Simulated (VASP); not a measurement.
Input of a VASP 6.6.1 run:

File INCAR:

```
PREC = Accurate ; ENCUT = 520
EDIFF = 1E-6 ; ISMEAR = 0
SIGMA = 0.1 ; LREAL = F
LASPH = T ; NELM = 100
ALGO = Normal ; ISIF = 2
LWAVE = F ; LCHARG = T
GGA = PE ; LELF = T
LVHAR = T ; NBANDS = 44
```

The input KPOINTS:

```
regular mesh
0
Gamma
  3 3 4
```

The input POSCAR:

```
In5Sb
1.0
    6.2340262000      0.0000000000      0.0000000000
   -3.1170131000      5.3988250600      0.0000000000
    0.0000000000      0.0000000000      5.7945097800
In Sb
5 1
Direct
    0.0000000000      0.6807405900      0.5000000000
    0.6807405900      0.0000000000      0.5000000000
    0.3192594100      0.3192594100      0.5000000000
    0.6666666700      0.3333333300      0.0000000000
    0.3333333300      0.6666666700      0.0000000000
    0.0000000000      0.0000000000      0.0000000000
```

Potentials or basis: VASP PAW PBE potentials, release 64 (In_d, Sb).

Launch:

```console
$ cat potpaw_PBE.64/In_d/POTCAR potpaw_PBE.64/Sb/POTCAR > POTCAR
$ mpirun -np 1 vasp_std > vasp.out
```

Q: Predict the largest force.

A: 0.102 eV/Å.

Q: Predict the pressure.

A: -3.7 GPa.

Q: Predict the band gap on the k mesh.

A: Zero (bands 35 and 36 overlap by 1.06 eV).

Stress tensor (GPa, compression positive):
```
-3.87  0.00  0.00
 0.00 -3.87  0.00
 0.00  0.00 -3.29
```

Caveat: the k points lie up to 0.39 Å⁻¹ apart, too coarse for converged energies and pressures of a metal; spin-orbit coupling is left out, which moves the levels of the heavy elements.

A run of the PBE single point behind this (6 atoms in its input) took 76 s of wall time on one MPI rank of Intel Xeon Platinum 8488C (Sapphire Rapids). The host was shared with other jobs.
